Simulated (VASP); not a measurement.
A run of VASP 6.6.1 is set up as follows.

The input INCAR:

```
SYSTEM = SnO2
PREC     = Accurate       ! precision mode
ENCUT    = 520            ! plane-wave cutoff, eV
EDIFF    = 1E-7           ! SCF threshold, eV
ISMEAR   = 0              ! smearing method
SIGMA    = 0.05           ! smearing width, eV
LREAL    = .False.        ! projectors in reciprocal space
LASPH    = .True.         ! aspherical terms in the spheres
NELM     = 100            ! most SCF steps
ALGO     = Normal         ! electronic algorithm
ISIF     = 2              ! what is computed and relaxed
LWAVE    = .False.        ! write WAVECAR
LCHARG   = .True.         ! write CHGCAR
GGA      = CA             ! functional
LELF     = .True.         ! ELF
LVHAR    = .True.       
NBANDS   = 64             ! bands
```

Contents of KPOINTS:

```
regular mesh
0
Gamma
  6 6 6
  0 0 0
```

Contents of POSCAR:

```
SnO2
1.0
    4.6506181863      0.0000000000      0.0000000000
    0.0000000000      5.1974184465      0.0000000000
    0.0000000000      0.0000000000      5.1452950199
Sn O
4 8
Direct
    0.5000000000      0.6673419135      0.7500000000
    0.0000000000      0.8326580865      0.2500000000
    0.5000000000      0.3326580865      0.2500000000
    0.0000000000      0.1673419135      0.7500000000
    0.7309254637      0.6050162923      0.0776916535
    0.2309254637      0.8949837077      0.9223083465
    0.7690745363      0.8949837077      0.5776916535
    0.2690745363      0.6050162923      0.4223083465
    0.7309254637      0.3949837077      0.5776916535
    0.2309254637      0.1050162923      0.4223083465
    0.7690745363      0.1050162923      0.0776916535
    0.2690745363      0.3949837077      0.9223083465
```

Potentials or basis: VASP PAW LDA potentials, release 64 (Sn_d, O).

Run with:

```sh
$ cat potpaw_LDA.64/Sn_d/POTCAR potpaw_LDA.64/O/POTCAR > POTCAR
$ mpirun -np 1 vasp_std > vasp.out
```

(1) Predict the largest force.

(2) What does it give for the band gap on the k mesh?

## Answers

(1) 0.641 eV/Å.

(2) 2.58 eV.

Caveat: spin-orbit coupling is left out, which moves the levels of the heavy elements.

Run time: the LDA single point behind this (12 atoms in its input) took 14 min of wall time on one MPI rank of Intel Xeon (Emerald Rapids). The host was shared with other jobs, which can slow a run.
